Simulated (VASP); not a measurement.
Input of a VASP 6.6.1 run:

INCAR

```
SYSTEM = Rb
PREC = Accurate
ENCUT = 600
EDIFF = 1E-7
ISMEAR = -1
SIGMA = 0.1
LREAL = .FALSE.
LASPH = .TRUE.
NELM = 100
ALGO = Normal
ISIF = 3
LWAVE = .FALSE.
LCHARG = .FALSE.
GGA = RE
IBRION = 2
NSW = 80
EDIFFG = -0.01
```

The input KPOINTS:

```
regular mesh
0
G
  5 5 7
  0 0 0
```

File POSCAR:

```
Rb
1.0
    7.8956864786      0.0000000000      0.0000000000
   -3.9478432393      6.8378650708      0.0000000000
    0.0000000000      0.0000000000      4.8400558114
Rb
3
Direct
    0.0000000000      0.0000000000      0.0000000000
    0.3333333333      0.6666666667      0.5000000000
    0.6666666667      0.3333333333      0.5000000000
```

Potentials or basis: VASP PAW PBE potentials, release 64 (Rb_sv).

Launch:

```sh
$ cat potpaw_PBE.64/Rb_sv/POTCAR > POTCAR
$ mpirun -np 1 vasp_std > vasp.out
```

Problem. Estimate the band gap on the k mesh.

Solution. Zero (an odd number of electrons rules out a gap without spin polarisation).

Problem. Estimate the relaxed volume.

Solution. 100.30 Å³/atom.

Problem. What does it give for the relaxed cell?

Solution. a = 8.350 Å, b = 8.350 Å, c = 4.983 Å, α = 90.00°, β = 90.00°, γ = 120.00°.

Problem. Predict the space group after relaxing (to 0.1 Å).

Solution. P6/mmm (No. 191).

The path:
| step | energy change (eV) | largest force (eV/Å) | pressure (GPa) | volume (Å³) |
| --- | --- | --- | --- | --- |
| 1 | 0.0000 | 0.0000 | 0.42 | 261.31 |
| 2 | -0.0203 | 0.0000 | 0.30 | 270.04 |
| 3 | -0.0474 | 0.0000 | 0.04 | 296.08 |
| 4 | -0.0480 | 0.0000 | 0.00 | 300.57 |
| 5 | -0.0480 | 0.0000 | -0.01 | 301.39 |
| 6 | -0.0481 | 0.0000 | -0.01 | 301.27 |
| 7 | -0.0482 | 0.0000 | 0.00 | 300.91 |

Caveat: the volume moved by over 15 % at a fixed basis, so the end points are rough; the PAW data sets were made with another functional, which shifts forces and pressure a little.

Cost: the revPBE cell relaxation behind this (3 atoms in its input) took 8.4 min (wall time) on one MPI rank of Intel Xeon Platinum 8488C (Sapphire Rapids). The host was shared, so the time is rough.
